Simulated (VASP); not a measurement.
Set up this calculation in VASP 6.6.1, as the native input.

- Task: relaxation of cell and atoms
- Functional: PBE
- Potentials or basis: VASP PAW PBE potentials, release 64 (Co, Si)
- Cutoff: 600 eV
- k mesh: 14 × 14 × 14
- Occupations: fermi-dirac, width 0.08 eV
- Spin: no spin polarisation
- Target pressure: 68 GPa
- Dipole correction: no
- Further INCAR settings: ALGO = Normal; EDIFF = 1e-06; IBRION = 2; EDIFFG = -0.005; NSW = 32; ISIF = 3

The structure of CoSi (zincblende type) lies in POSCAR:

```
CoSi
1.0
    0.0000000000      2.2842375166      2.2842375166
    2.2842375166      0.0000000000      2.2842375166
    2.2842375166      2.2842375166      0.0000000000
Co Si
1 1
Direct
    0.0000000000      0.0000000000      0.0000000000
    0.2500000000      0.2500000000      0.2500000000
```

One way to write it, as run:

INCAR

```
SYSTEM = CoSi
PREC = Accurate
ENCUT = 600
EDIFF = 1E-6
ISMEAR = -1
SIGMA = 0.08
LREAL = .False.
LASPH = .True.
NELM = 80
ALGO = Normal
ISIF = 3
LWAVE = .False.
LCHARG = .False.
GGA = PE
IBRION = 2
NSW = 32
EDIFFG = -0.005
PSTRESS = 680.0
```

KPOINTS

```
Automatic mesh
0
Gamma
  14 14 14
  0 0 0
```

Potentials or basis: VASP PAW PBE potentials, release 64 (Co, Si).

Run with:

```console
$ cat potpaw_PBE.64/Co/POTCAR potpaw_PBE.64/Si/POTCAR > POTCAR
$ mpirun -np 1 vasp_std > vasp.out
```

Results of the run:

The relaxed volume is 11.93 Å³/atom. The relaxed cell is a = 3.232 Å, b = 3.232 Å, c = 3.232 Å, α = 60.00°, β = 60.00°, γ = 60.00°. The space group after relaxing (to 0.1 Å) is F-43m (No. 216) and the energy change on relaxing (the run minimises the enthalpy) is -6.1 meV/atom. The ionic steps are 3 and the pressure after relaxing is 68.0 GPa. The band gap on the k mesh is zero (an odd number of electrons rules out a gap without spin polarisation).

Caveat: the cell is relaxed towards a set pressure, so the run minimises the enthalpy, not the energy; the run has no spin polarisation.

Run time: 97 s on 1 thread of Intel(R) Xeon(R) Platinum 8175M CPU @ 2.50GHz (Skylake/Cascade Lake), with other jobs on the host, peak memory 0.19 GiB.
